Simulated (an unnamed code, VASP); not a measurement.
Cu in VASP and in the unnamed code

File INCAR:

```
SYSTEM = Cu
ALGO = Normal
EDIFF = 1E-7
ENCUT = 520
GGA = RE
ISIF = 2
ISMEAR = -1
LASPH = .True.
LCHARG = .True.
LELF = .True.
LREAL = .False.
LVHAR = .True.
LWAVE = .False.
NBANDS = 24
NELM = 80
PREC = Accurate
SIGMA = 0.1
```

Contents of KPOINTS:

```
k-points
0
Gamma
  12 12 16
  0 0 0
```

Contents of POSCAR:

```
Cu
1.0
    4.1055214898      0.0000000000      0.0000000000
   -2.0527607449      3.5554859060      0.0000000000
    0.0000000000      0.0000000000      2.4663523359
Cu
3
Direct
    0.0000000000      1.0000000000      1.0000000000
    0.3333333333      0.6666666667      0.5000000000
    0.6666666667      0.3333333333      0.5000000000
```

Input for the unnamed code:

```yaml
crystal:
  lattice:
    - [4.1055214898, 0.0, 0.0]
    - [-2.0527607449, 3.555485906, 0.0]
    - [0.0, 0.0, 2.4663523359]
  atoms:
    - { symbol: Cu, position: [0.0, 1.0, 1.0] }
    - { symbol: Cu, position: [0.3333333333, 0.6666666667, 0.5] }
    - { symbol: Cu, position: [0.6666666667, 0.3333333333, 0.5] }
hamiltonian:
  xc: revpbe
  pseudopotentials:
    kind: paw
    paw:
      Cu: "pseudopotentials/Cu.paw"
basis:
  ecutwfc: 420
  fft_grid_basis: typed
kpoints:
  mp_grid: { grid: [12, 12, 16], shift: [0, 0, 0] }
magnetization:
  spin_polarized: false
scf:
  occupations: { method: fermi_dirac, width: 0.1 }
output:
  stress: true
```

Alike in both runs: task single point; functional revPBE; k mesh 12 × 12 × 16; occupations fermi-dirac, width 0.1 eV; no spin polarisation.

```csv
,VASP,unnamed code
version,VASP 6.6.1,unnamed code
potentials or method,"VASP PAW PBE potentials, release 64 (Cu)","plane waves (420 eV) with PAW, scalar-relativistic"
plane-wave cutoff (eV),520,420
valence electrons in the cell,33,57
```

The unnamed code gave:

| Item | Value |
| --- | --- |
| pressure (GPa) | 5.5 |
| traceless stress, the component that is largest in VASP (GPa) | -0.35 |

Task: What did VASP give for the same quantities?

Result: Pressure (GPa): 6.1; traceless stress, the component that is largest in VASP (GPa): -0.42.

VASP's potentials were made for PBE, not for revPBE. VASP's potentials hold 33 valence electrons a cell and the unnamed code's 57, so a difference there can come from the potentials and not from the codes.
